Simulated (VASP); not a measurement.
The system is DyMgF.

```
CELL_PARAMETERS angstrom
1.77461 1.02457 5.94764
-1.77461 1.02457 5.94764
0.00000 -2.04914 5.94764
ATOMIC_POSITIONS crystal
Dy 0.59189 0.59189 0.59189
Mg 0.12129 0.12129 0.12129
F 0.00673 0.00673 0.00673
```

The cell was generated, and may not be a known phase.

```yaml
Program: VASP 6.6.1
Task: relaxation of cell and atoms
Functional: PBE
Potentials_or_basis: VASP PAW PBE potentials, release 64 (Dy_3, Mg, F), 4f in core
Cutoff: 600 eV
k_mesh: 6 × 6 × 6
Occupations: gaussian, width 0.1 eV
Spin: no spin polarisation
```

At the start: pressure 0.2 GPa; volume 21.63 Å³/atom.

**Question.** How do energy, volume and symmetry change on relaxing?

**Answer.** Over 7 steps the energy falls by 2.8 meV/atom and the volume is 21.49 Å³/atom (-0.6 %); space group R3m (No. 160, to 0.1 Å) before and after.

The path:
```
step  energy change (eV)  largest force (eV/Å)  pressure (GPa)  volume (Å³)
   1              0.0000                0.0409            0.21        64.88
   2             -0.0033                0.0373           -0.09        65.15
   3             -0.0045                0.0806           -0.42        65.47
   4             -0.0063                0.0965           -0.12        64.96
   5             -0.0067                0.1082            0.12        64.57
   6             -0.0080                0.0597            0.06        64.52
   7             -0.0085                0.0186            0.01        64.48
```

Final structure:
```
CELL_PARAMETERS angstrom
1.74675 1.00849 6.10042
-1.74675 1.00849 6.10042
0.00000 -2.01697 6.10042
ATOMIC_POSITIONS crystal
Dy 0.59111 0.59111 0.59111
Mg 0.12054 0.12054 0.12054
F 0.00826 0.00826 0.00826
```

Caveat: the run has no spin polarisation.

Run time: the PBE cell relaxation behind this (3 atoms in its input) took 6.3 min on one MPI rank of Intel Xeon Platinum 8488C (Sapphire Rapids). The command was `mpirun -np 1 vasp_std > vasp.out`. The host was shared, so the time is rough.
